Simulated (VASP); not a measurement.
Slab: PtSe2, a slab with vacuum.

```
CELL_PARAMETERS angstrom
3.70279 0.00000 0.00000
-1.85139 3.20671 0.00000
0.00000 0.00000 30.06206
ATOMIC_POSITIONS crystal
Pt 0.00000 0.00000 0.29938
Se 0.33333 0.66667 0.34324
Se 0.66667 0.33333 0.25553
```

Base run:

```yaml
Program: VASP 6.6.1
Functional: PBE
Potentials_or_basis: VASP PAW PBE potentials, release 64 (Pt, Se)
Cutoff: 520 eV
k_mesh: 6 × 6 × 1
Occupations: gaussian, width 0.01 eV
Spin: no spin polarisation
```

Its results: band gap on the k mesh 1.65 eV, indirect (least direct gap 1.71 eV); largest force 0.163 eV/Å.

Task: The run is repeated on the same cell with these changes: k mesh from 6 × 6 × 1 to 12 × 12 × 1. What comes out?

Result: Band gap on the k mesh 1.38 eV, indirect (least direct gap 1.67 eV); largest force 0.175 eV/Å.

Caveats: spin-orbit coupling is left out, which moves the levels of the heavy elements.

A k mesh can miss the band edges.

Of two timed runs behind this (PBE single point; inputs of 3 atoms), the shorter took 2 min of wall time and the longer 5.9 min, on one MPI rank of Intel Xeon Platinum 8175M (Skylake/Cascade Lake). The hosts were shared with other jobs, which can slow a run.
